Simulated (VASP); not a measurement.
# TiGe4Pd2 (P-42m) in VASP: single point with PBE

Aim: the single point of TiGe4Pd2 with PBE.

All numbers are computed with VASP 6.6.1; they aren't measurements. Logs are shortened: lines on timing, memory, paths and dates and some standing lists are left out, and cuts for length are marked.

## Step 1: The cell of the first run

Symmetry: P-42m, No. 111, tetragonal system. Conventional cell: a = 4.751 Å, b = 4.751 Å, c = 6.243 Å, α = 90.00°, β = 90.00°, γ = 90.00°. Within 3.3 Å of Ti (site symmetry -42m) lie 4 Ge at 2.53 Å. Ge (site symmetry m) has 3 Ge at 2.39 to 3.12 Å and 2 Pd at 2.52 Å and 1 Ti at 2.53 Å within 3.2 Å. Pd (site symmetry 222) has 4 Ge at 2.52 Å and 4 Pd at 3.36 Å within 3.4 Å.

The cell was generated, and may not be a known phase.

## Step 2: Single point, PBE

INCAR reads:

```
PREC     = Accurate       # precision mode
ENCUT    = 500            # plane-wave cutoff, eV
EDIFF    = 1E-6           # SCF threshold, eV
ISMEAR   = 0              # smearing method
SIGMA    = 0.2            # smearing width, eV
LREAL    = False          # projectors in reciprocal space
LASPH    = True           # aspherical terms in the spheres
NELM     = 120            # most SCF steps
ALGO     = Normal         # electronic algorithm
ISIF     = 2              # what is computed and relaxed
LWAVE    = False          # write WAVECAR
LCHARG   = False          # write CHGCAR
GGA      = PE             # functional
NBANDS   = 53             # bands
GGA_COMPAT= False
```

KPOINTS reads:

```
Automatic mesh
0
Gamma
  3 3 3
```

POSCAR reads:

```
TiGe4Pd2
1.0
    4.7514425097      0.0000000000      0.0000000000
    0.0000000000      4.7514425097      0.0000000000
    0.0000000000      0.0000000000      6.2427278301
Ti Ge Pd
1 4 2
Direct
    0.0000000000      0.0000000000      0.0000000000
    0.3223419150      0.3223419150      0.2097633232
    0.3223419150      0.6776580850      0.7902366768
    0.6776580850      0.6776580850      0.2097633232
    0.6776580850      0.3223419150      0.7902366768
    0.0000000000      0.5000000000      0.5000000000
    0.5000000000      0.0000000000      0.5000000000
```

Potentials or basis: VASP PAW PBE potentials, release 64 (Ti_sv, Ge_d, Pd).

Launch:

```
$ cat potpaw_PBE.64/Ti_sv/POTCAR potpaw_PBE.64/Ge_d/POTCAR potpaw_PBE.64/Pd/POTCAR > POTCAR
$ mpirun -np 1 vasp_std > vasp.out
```

OUTCAR:

```text
PREC = Accurate
   ENCUT = 500
   EDIFF = 1E-6
   ISMEAR = 0
   LREAL = False
   LASPH = True
   NELM = 120
   ISIF = 2
   GGA = PE

 ion  position               nearest neighbor table
   1  0.000  0.000  0.000-   2 2.53   3 2.53   4 2.53   5 2.53
   2  0.322  0.322  0.210-   4 2.39   6 2.52   7 2.52   1 2.53
   3  0.322  0.678  0.790-   5 2.39   6 2.52   7 2.52   1 2.53
   4  0.678  0.678  0.210-   2 2.39   6 2.52   7 2.52   1 2.53
   5  0.678  0.322  0.790-   3 2.39   6 2.52   7 2.52   1 2.53
   6  0.000  0.500  0.500-   2 2.52   3 2.52   4 2.52   5 2.52   7 3.36   7 3.36   7 3.36   7 3.36

   7  0.500  0.000  0.500-   2 2.52   3 2.52   4 2.52   5 2.52   6 3.36   6 3.36   6 3.36   6 3.36

  LATTYP: Found a simple tetragonal cell.
 ALAT       =     4.7514425097
 C/A-ratio  =     1.3138594895

  Lattice vectors:

 A1 = (   4.7514425097,   0.0000000000,   0.0000000000)
 A2 = (   0.0000000000,   4.7514425097,   0.0000000000)
 A3 = (   0.0000000000,   0.0000000000,   6.2427278301)

Analysis of symmetry for initial positions (statically):
=====================================================================
 Subroutine PRICEL returns:
 Original cell was already a primitive cell.

 Routine SETGRP: Setting up the symmetry group for a
 simple tetragonal supercell.

 Subroutine GETGRP returns: Found  8 space group operations
 (whereof  8 operations were pure point group operations)
 out of a pool of 16 trial point group operations.

The static configuration has the point symmetry D_2d.

Analysis of symmetry for dynamics (positions and initial velocities):
=====================================================================
 Subroutine PRICEL returns:
 Original cell was already a primitive cell.

 Routine SETGRP: Setting up the symmetry group for a
 simple tetragonal supercell.

 Subroutine GETGRP returns: Found  8 space group operations
 (whereof  8 operations were pure point group operations)
 out of a pool of 16 trial point group operations.

The dynamic configuration has the point symmetry D_2d.

 Subroutine INISYM returns: Found  8 space group operations
 (whereof  8 operations are pure point group operations),
 and found     1 'primitive' translations

----------------------------------------------------------------------------------------

[... 85 lines left out ...]
   EDIFFG = 0.1E-04   stopping-criterion for IOM
   NSW    =      0    number of steps for IOM
   IBRION =     -1    ionic relax: 0-MD 1-quasi-New 2-CG
   NFREE  =      0    steps in history (QN), initial steepest desc. (CG)
   ISIF   =      2    stress and relaxation
   ISYM   =      2    0-nonsym 1-usesym 2-fastsym
   POTIM  = 0.5000    time-step for ionic-motion
   TEBEG  =    0.0;   TEEND  =   0.0 temperature during run
   PSTRESS=    0.0 pullay stress
   NELECT =      88.0000    total number of electrons
   NUPDOWN=      -1.0000    fix difference up-down
   EMIN   =  10.00;   EMAX   =-10.00  energy-range for DOS
   EFERMI =   0.00;   METHOD = LEGACY
   ISMEAR =     0;   SIGMA  =   0.20  broadening in eV -4-tet -1-fermi 0-gaus
   EFERMI_NEDOS =   21; number of points for ismear=-14 and -15
   IALGO  =     38    algorithm
   IMIX   =      4    mixing-type and parameters
     AMIX     =   0.40;   BMIX     =  1.00
     AMIX_MAG =   1.60;   BMIX_MAG =  1.00
  volume/ion in A,a.u.               =      20.13       135.87
  Fermi-wavevector in a.u.,A,eV,Ry     =   1.399246  2.644191 26.638685  1.957888
  Thomas-Fermi vector in A             =   2.522324
   LORBIT       =      0    0 simple, 1 ext, 2 COOP (PROOUT), +10 PAW based schemes
   GGA     = PE    functional components
   LHFCALC =     F    Hartree Fock is set to
   AEXX    =    0.0000 exact exchange contribution
   IVDW    =     0    specifies the selected vdW correction
   LEPSILON=     F    determine dielectric tensor
   LRPA    =     F    only Hartree local field effects (RPA)
 non-spin polarized calculation
 Gauss-broadening in eV      SIGMA  =   0.20
  energy-cutoff  :      500.00
  volume of cell :      140.94
 maximum number of plane-waves:      3615
 NGX is ok and might be reduce to    36
   NGX = 17   NGY = 17   NGZ = 23

 number of electron      88.0000033 magnetization

 Free energy of the ion-electron system (eV)
  ---------------------------------------------------
  ext. energy  EPLUGINS =         0.00000000
  ---------------------------------------------------
  free energy    TOTEN  =       -35.66637345 eV

  energy without entropy =      -35.58394520  energy(sigma->0) =      -35.62515932

 E-fermi :   6.1819     XC(G=0): -10.8379

 val. band max:        6.1452472558   @ k =   0.3333   0.3333   0.3333
 cond. band min:       6.2119168248   @ k =   0.0000   0.0000   0.0000
 fundamental gap:      0.0666695690
 Fermi energy:         6.1818808986

 k-point     1 :       0.0000    0.0000    0.0000
  band No.  band energies     occupation
      1     -51.2407      2.00000
      2     -27.5346      2.00000
      3     -27.5152      2.00000
      4     -27.5152      2.00000
      5     -18.4306      2.00000
      6     -18.4222      2.00000
[... 325 lines left out ...]
     52       9.4153      0.00000
     53      10.3311      0.00000

------------------------ aborting loop because EDIFF is reached ----------------------------------------

  FORCE on cell =-STRESS in cart. coord.  units (eV):
  Direction    XX          YY          ZZ          XY          YZ          ZX
  --------------------------------------------------------------------------------------
  -------------------------------------------------------------------------------------
  Total       -0.0317134     -0.0317134      0.3191653      0.0000000      0.0000000      0.0000000
  in kB       -0.3605185     -0.3605185      3.6282809      0.0000000      0.0000000      0.0000000
  external PRESSURE =       0.9690813 kB  Pullay stress =       0.0000000 kB

 VOLUME and BASIS-vectors are now :
 -----------------------------------------------------------------------------
  energy-cutoff  :      500.00
  volume of cell :      140.94
      direct lattice vectors                 reciprocal lattice vectors
     4.751442510  0.000000000  0.000000000     0.210462401  0.000000000  0.000000000
     0.000000000  4.751442510  0.000000000     0.000000000  0.210462401  0.000000000
     0.000000000  0.000000000  6.242727830     0.000000000  0.000000000  0.160186384

 POSITION                                       TOTAL-FORCE (eV/Angst)
 -----------------------------------------------------------------------------------
      0.00000      0.00000      0.00000         0.000000      0.000000      0.000000
      1.53159      1.53159      1.30950        -0.020498     -0.020498      0.050039
      1.53159      3.21985      4.93323        -0.020498      0.020498     -0.050039
      3.21985      3.21985      1.30950         0.020498      0.020498      0.050039
      3.21985      1.53159      4.93323         0.020498     -0.020498     -0.050039
      0.00000      2.37572      3.12136         0.000000      0.000000      0.000000
      2.37572      0.00000      3.12136         0.000000      0.000000      0.000000
 -----------------------------------------------------------------------------------
    total drift:                               -0.000000     -0.000000     -0.000000

  FREE ENERGIE OF THE ION-ELECTRON SYSTEM (eV)
  ---------------------------------------------------
  free  energy   TOTEN  =       -35.6663734502 eV

  energy  without entropy=      -35.5839451997  energy(sigma->0) =      -35.62515932
```

OSZICAR:

```text
N       E                     dE             d eps       ncg     rms          rms(c)
DAV:   1     0.107780708852E+04    0.10778E+04   -0.39151E+04   820   0.394E+03
DAV:   2     0.171071062739E+03   -0.90674E+03   -0.87932E+03   636   0.107E+03
DAV:   3    -0.187852951289E+02   -0.18986E+03   -0.18306E+03   701   0.253E+02
DAV:   4    -0.379521887306E+02   -0.19167E+02   -0.18847E+02   896   0.841E+01
DAV:   5    -0.386551843633E+02   -0.70300E+00   -0.69995E+00   843   0.167E+01    0.129E+01
DAV:   6    -0.411905054693E+02   -0.25353E+01   -0.40442E+01   856   0.233E+01    0.267E+01
DAV:   7    -0.366244814253E+02    0.45660E+01   -0.77775E+01   741   0.343E+01    0.827E+00
DAV:   8    -0.360124858102E+02    0.61200E+00   -0.27807E+00   689   0.778E+00    0.503E+00
DAV:   9    -0.356784085060E+02    0.33408E+00   -0.16760E+00   812   0.517E+00    0.146E+00
DAV:  10    -0.356678020038E+02    0.10607E-01   -0.17206E-01   798   0.202E+00    0.837E-01
DAV:  11    -0.356682444262E+02   -0.44242E-03   -0.16027E-02   819   0.674E-01    0.528E-01
DAV:  12    -0.356664378026E+02    0.18066E-02   -0.60809E-03   769   0.399E-01    0.158E-01
DAV:  13    -0.356663944573E+02    0.43345E-04   -0.60405E-04   838   0.125E-01    0.503E-02
DAV:  14    -0.356663707571E+02    0.23700E-04   -0.14329E-04   801   0.539E-02    0.165E-02
DAV:  15    -0.356663749498E+02   -0.41927E-05   -0.17225E-05   678   0.200E-02    0.116E-02
DAV:  16    -0.356663735523E+02    0.13975E-05   -0.42827E-06   515   0.117E-02    0.340E-03
DAV:  17    -0.356663734502E+02    0.10209E-06   -0.75582E-07   402   0.372E-03
   1 F= -.35666373E+02 E0= -.35625159E+02  d E =-.824283E-01
```

Wall time 2.1 min (1 thread of Intel Xeon 8481C, shared host); peak memory 0.25 GiB.

What came out:

* Free energy: -35.6664 eV
* Pressure: 0.1 GPa
* Largest force: 0.058 eV/Å
* Band gap on the k mesh: zero (bands 44 and 45 overlap by 0.52 eV)

Forces on the atoms (eV/Å):
```
Ti   0.000  0.000  0.000
Ge  -0.020 -0.020  0.050
Ge  -0.020  0.020 -0.050
Ge   0.020  0.020  0.050
Ge   0.020 -0.020 -0.050
Pd   0.000  0.000  0.000
Pd   0.000  0.000  0.000
```

Levels at points of the mesh, in eV from the Fermi level:
```tsv
k point	band 41	band 42	band 43	band 44	band 45	band 46	band 47	band 48
(0.00, 0.00, 0.00)	-1.61	-1.08	-0.04	-0.04	0.03	0.25	0.84	1.41
```

Caveat: the k points lie up to 0.44 Å⁻¹ apart, too coarse for converged energies and pressures of a metal.

The gap in the log of VASP goes by the Fermi energy; the results here count the filled bands.